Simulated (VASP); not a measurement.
# Fe (P4/nmm) in VASP: a series of runs

Runs on Fe. Level: PBE. Tasks: single point.

All numbers are computed with VASP 6.6.1; they aren't measurements. Logs are shortened: lines on timing, memory, paths and dates and some standing lists are left out, and cuts for length are marked.

### Step 1. The cell of the first run

It takes space group P4/nmm (No. 129, tetragonal). Conventional cell: a = 2.866 Å, b = 2.866 Å, c = 2.866 Å, α = 90.00°, β = 90.00°, γ = 90.00°. Within 3.2 Å of Fe (site symmetry 4mm) lie 14 Fe at 2.46 to 2.87 Å.

### Step 2. Single point, PBE, non-collinear spin, typed start

The input, INCAR:

```
PREC = Accurate
ENCUT = 600
EDIFF = 1E-6
ISMEAR = -1
SIGMA = 0.27211386245988
LREAL = F
LASPH = T
NELM = 200
ALGO = Normal
ISIF = 2
LWAVE = F
LCHARG = F
LNONCOLLINEAR = T
MAGMOM = 0 0 2 1.147 0 1.638
LORBIT = 11
LMAXMIX = 4
GGA = PE
NBANDS = 28
GGA_COMPAT = F
```

The input, KPOINTS:

```
regular mesh
0
Gamma
  2 2 2
```

The input, POSCAR:

```
Fe
1.0
    2.8660000000      0.0000000000      0.0000000000
    0.0000000000      2.8660000000      0.0000000000
    0.0000000000      0.0000000000      2.8660000000
Fe
2
Direct
    0.0069783671      0.0000000000      0.0000000000
    0.5200000000      0.5000000000      0.5000000000
```

Potentials or basis: VASP PAW PBE potentials, release 64 (Fe).

Command:

```
$ cat potpaw_PBE.64/Fe/POTCAR > POTCAR
$ mpirun -np 1 vasp_ncl > vasp.out
```

OUTCAR:

```text
PREC = Accurate
   ENCUT = 600
   EDIFF = 1E-6
   ISMEAR = -1
   LREAL = F
   LASPH = T
   NELM = 200
   ISIF = 2
   LNONCOLLINEAR = T
   LORBIT = 11
   GGA = PE

 ion  position               nearest neighbor table
   1  0.007  0.000  0.000-   2 2.46   2 2.46   2 2.46   2 2.46   2 2.50   2 2.50   2 2.50   2 2.50

   2  0.520  0.500  0.500-   1 2.46   1 2.46   1 2.46   1 2.46   1 2.50   1 2.50   1 2.50   1 2.50

  LATTYP: Found a simple cubic cell.
 ALAT       =     2.8660000000

  Lattice vectors:

 A1 = (   2.8660000000,   0.0000000000,   0.0000000000)
 A2 = (   0.0000000000,   2.8660000000,   0.0000000000)
 A3 = (   0.0000000000,   0.0000000000,   2.8660000000)

Analysis of symmetry for initial positions (statically):
=====================================================================
 Subroutine PRICEL returns:
 Original cell was already a primitive cell.

 Routine SETGRP: Setting up the symmetry group for a
 simple cubic supercell.

 Subroutine GETGRP returns: Found 16 space group operations
 (whereof  8 operations were pure point group operations)
 out of a pool of 48 trial point group operations.

The static configuration has the point symmetry C_4v.
 The point group associated with its full space group is D_4h.

Analysis of symmetry for dynamics (positions and initial velocities):
=====================================================================
 Subroutine PRICEL returns:
 Original cell was already a primitive cell.

 Routine SETGRP: Setting up the symmetry group for a
 simple cubic supercell.

 Subroutine GETGRP returns: Found 16 space group operations
 (whereof  8 operations were pure point group operations)
 out of a pool of 48 trial point group operations.

The dynamic configuration has the point symmetry C_4v.
 The point group associated with its full space group is D_4h.

Analysis of structural, dynamic, and magnetic symmetry:
=====================================================================
 Subroutine PRICEL returns:
 Original cell was already a primitive cell.

 Routine SETGRP: Setting up the symmetry group for a
 simple cubic supercell.

 Subroutine GETGRP returns: Found  1 space group operations
 (whereof  1 operations were pure point group operations)
 out of a pool of 48 trial point group operations.

The overall configuration has the point symmetry C_1 .

 Subroutine INISYM returns: Found  1 space group operations
 (whereof  1 operations are pure point group operations),
 and found     1 'primitive' translations

----------------------------------------------------------------------------------------

                                     Primitive cell

  volume of cell :      23.5412

  direct lattice vectors                    reciprocal lattice vectors
     2.866000000  0.000000000  0.000000000     0.348918353  0.000000000  0.000000000
     0.000000000  2.866000000  0.000000000     0.000000000  0.348918353  0.000000000
     0.000000000  0.000000000  2.866000000     0.000000000  0.000000000  0.348918353

  length of vectors
     2.866000000  2.866000000  2.866000000     0.348918353  0.348918353  0.348918353

  position of ions in fractional coordinates (direct lattice)
     0.006978367  0.000000000  0.000000000
     0.520000000  0.500000000  0.500000000

  ion indices of the primitive-cell ions
   primitive index   ion index
                 1           1
                 2           2

----------------------------------------------------------------------------------------

 KPOINTS: regular mesh

Automatic generation of k-mesh.
 Grid dimensions read from file:
 generate k-points for:    2    2    2

 Generating k-lattice:

  Cartesian coordinates                     Fractional coordinates (reciprocal lattice)
     0.174459177  0.000000000  0.000000000     0.500000000  0.000000000  0.000000000
     0.000000000  0.174459177  0.000000000     0.000000000  0.500000000  0.000000000
     0.000000000  0.000000000  0.174459177     0.000000000  0.000000000  0.500000000

  Length of vectors
     0.174459177  0.174459177  0.174459177

  Shift w.r.t. Gamma in fractional coordinates (k-lattice)
     0.000000000  0.000000000  0.000000000

 Subroutine IBZKPT returns following result:
 ===========================================

 Found      8 irreducible k-points:

 Following reciprocal coordinates:
            Coordinates               Weight
  0.000000  0.000000  0.000000      1.000000
  0.500000  0.000000  0.000000      1.000000
  0.000000  0.500000  0.000000      1.000000
  0.000000  0.000000  0.500000      1.000000
  0.500000  0.500000  0.000000      1.000000
  0.000000  0.500000  0.500000      1.000000
  0.500000  0.000000  0.500000      1.000000
  0.500000  0.500000  0.500000      1.000000
   k-points           NKPTS =      8   k-points in BZ     NKDIM =      8   number of bands    NBANDS=     28
   number of dos      NEDOS =    301   number of ions     NIONS =      2
   total plane-waves  NPLWV =  13824
   dimension x,y,z NGX =    24 NGY =   24 NGZ =   24
   dimension x,y,z NGXF=    48 NGYF=   48 NGZF=   48
   ions per type =               2
   NGX,Y,Z   is equivalent  to a cutoff of  13.92, 13.92, 13.92 a.u.
   NGXF,Y,Z  is equivalent  to a cutoff of  27.84, 27.84, 27.84 a.u.
 SYSTEM =  unknown system
   PREC   = accura    normal or accurate (medium, high low for compatibility)
   ISTART =      0    job   : 0-new  1-cont  2-samecut
   ICHARG =      2    charge: 1-file 2-atom 10-const
   ISPIN  =      1    spin polarized calculation?
   LNONCOLLINEAR =      T non collinear calculations
   LSORBIT =      F    spin-orbit coupling
   LASPH  =      T    aspherical Exc in radial PAW
   ENCUT  =  600.0 eV  44.10 Ry    6.64 a.u.   5.72  5.72  5.72*2*pi/ulx,y,z
   NELM   =    200;   NELMIN=  2; NELMDL= -5     # of ELM steps
   EDIFF  = 0.1E-05   stopping-criterion for ELM
   LREAL  =      F    real-space projection
   EDIFFG = 0.1E-04   stopping-criterion for IOM
   NSW    =      0    number of steps for IOM
   IBRION =     -1    ionic relax: 0-MD 1-quasi-New 2-CG
   NFREE  =      0    steps in history (QN), initial steepest desc. (CG)
   ISIF   =      2    stress and relaxation
   ISYM   =      2    0-nonsym 1-usesym 2-fastsym
   POTIM  = 0.5000    time-step for ionic-motion
   TEBEG  =    0.0;   TEEND  =   0.0 temperature during run
   PSTRESS=    0.0 pullay stress
   NELECT =      16.0000    total number of electrons
   NUPDOWN=      -1.0000    fix difference up-down
   EMIN   =  10.00;   EMAX   =-10.00  energy-range for DOS
   EFERMI =   0.00;   METHOD = LEGACY
   ISMEAR =    -1;   SIGMA  =   0.27  broadening in eV -4-tet -1-fermi 0-gaus
   EFERMI_NEDOS =   21; number of points for ismear=-14 and -15
   IALGO  =     38    algorithm
   IMIX   =      4    mixing-type and parameters
     AMIX     =   0.40;   BMIX     =  1.00
     AMIX_MAG =   1.60;   BMIX_MAG =  1.00
  volume/ion in A,a.u.               =      11.77        79.43
  Fermi-wavevector in a.u.,A,eV,Ry     =   1.439368  2.720012 28.188298  2.071781
  Thomas-Fermi vector in A             =   2.558232
   LORBIT       =     11    0 simple, 1 ext, 2 COOP (PROOUT), +10 PAW based schemes
   GGA     = PE    functional components
   LHFCALC =     F    Hartree Fock is set to
   AEXX    =    0.0000 exact exchange contribution
   IVDW    =     0    specifies the selected vdW correction
   LEPSILON=     F    determine dielectric tensor
   LRPA    =     F    only Hartree local field effects (RPA)
  energy-cutoff  :      600.00
  volume of cell :       23.54
 maximum number of plane-waves:      1680
 NGX is ok and might be reduce to    24

 number of electron      15.9999994 magnetization       1.2997329     -0.0008175      4.1317229

 number of electron      15.9999994 magnetization       1.2426585      0.0002553      3.9437634

 Free energy of the ion-electron system (eV)
  ---------------------------------------------------
  ext. energy  EPLUGINS =         0.00000000
  ---------------------------------------------------
  free energy    TOTEN  =       -14.97543078 eV

  energy without entropy =      -14.00396680  energy(sigma->0) =      -14.48969879

 E-fermi :   5.9029     XC(G=0): -12.9053

 val. band max:        5.8112507817   @ k =   0.5000   0.5000   0.0000
 cond. band min:       6.1033162295   @ k =   0.0000   0.0000   0.0000
 fundamental gap:      0.2920654478
 Fermi energy:         5.9029179576

 k-point     1 :       0.0000    0.0000    0.0000
  band No.  band energies     occupation
      1      -2.9369      1.00000
      2      -2.4011      1.00000
      3       0.9318      1.00000
      4       0.9374      1.00000
      5       2.5863      0.99999
      6       2.5907      0.99999
[... 20 lines left out ...]
     27      15.5963      0.00000
     28      15.6115      0.00000
[... 187 lines left out ...]
 k-point     8 :       0.5000    0.5000    0.5000
  band No.  band energies     occupation
      1       2.4287      1.00000
      2       2.4287      1.00000
      3       2.4468      1.00000
      4       2.4468      1.00000
      5       2.4609      1.00000
      6       2.4609      1.00000
[... 20 lines left out ...]
     27      14.7235      0.00000
     28      14.7235      0.00000

------------------------ aborting loop because EDIFF is reached ----------------------------------------

  FORCE on cell =-STRESS in cart. coord.  units (eV):
  Direction    XX          YY          ZZ          XY          YZ          ZX
  --------------------------------------------------------------------------------------
  -------------------------------------------------------------------------------------
  Total        1.2876124      1.3290524      1.3287844      0.0000001      0.0000001      0.0000002
  in kB       87.6328990     90.4532412     90.4349997      0.0000079      0.0000060      0.0000126
  external PRESSURE =      89.5070466 kB  Pullay stress =       0.0000000 kB

 VOLUME and BASIS-vectors are now :
 -----------------------------------------------------------------------------
  energy-cutoff  :      600.00
  volume of cell :       23.54
      direct lattice vectors                 reciprocal lattice vectors
     2.866000000  0.000000000  0.000000000     0.348918353  0.000000000  0.000000000
     0.000000000  2.866000000  0.000000000     0.000000000  0.348918353  0.000000000
     0.000000000  0.000000000  2.866000000     0.000000000  0.000000000  0.348918353

 POSITION                                       TOTAL-FORCE (eV/Angst)
 -----------------------------------------------------------------------------------
      0.02000      0.00000      0.00000         0.133722     -0.000000     -0.000000
      1.49032      1.43300      1.43300        -0.133722      0.000000      0.000000
 -----------------------------------------------------------------------------------
    total drift:                                0.000048     -0.000001     -0.000000

  FREE ENERGIE OF THE ION-ELECTRON SYSTEM (eV)
  ---------------------------------------------------
  free  energy   TOTEN  =       -14.9754307752 eV

  energy  without entropy=      -14.0039667984  energy(sigma->0) =      -14.48969879

 total charge

# of ion       s       p       d       tot
------------------------------------------
    1        0.471   0.511   6.232   7.214
    2        0.471   0.511   6.232   7.214
--------------------------------------------------
tot          0.943   1.021  12.465  14.429

 magnetization (x)

# of ion       s       p       d       tot
------------------------------------------
    1       -0.013   0.019  -0.439  -0.434
    2        0.018   0.042   1.572   1.633
--------------------------------------------------
tot          0.005   0.061   1.132   1.199

 magnetization (y)

# of ion       s       p       d       tot
------------------------------------------
    1        0.000   0.000   0.000   0.000
    2       -0.000   0.000  -0.000  -0.000
--------------------------------------------------
tot          0.000   0.000   0.000   0.000

 magnetization (z)

# of ion       s       p       d       tot
------------------------------------------
    1        0.013   0.101   2.114   2.228
    2        0.003   0.093   1.480   1.577
--------------------------------------------------
tot          0.017   0.194   3.594   3.804
```

It took 35 s on 1 thread of Intel Xeon 8481C, shared host; peak memory 0.19 GiB.

Results:

```
Free energy                                           : -14.9754 eV
Pressure                                              : 9.0 GPa
Largest force                                         : 0.134 eV/Å
Band gap on the k mesh                                : zero (bands 16 and 17 overlap by 0.61 eV)
Net moment                                            : 4.13 μB per cell
Valence electrons inside the program's atomic spheres : Fe 7.21
```

Forces in eV/Å, atoms in the order of the input:
```
Fe   0.134  0.000  0.000
Fe  -0.134  0.000  0.000
```

Moments on the atoms (μB; x, y, z):
```
Fe  -0.43  0.00  2.23
Fe   1.63  0.00  1.58
```

Caveat: the k points lie up to 1.10 Å⁻¹ apart, too coarse for converged energies and pressures of a metal; so wide a smearing shifts energies and pressures.

(Part 1 of 2 ends here.)

The gap in the log of VASP goes by the Fermi energy; the results here count the filled bands.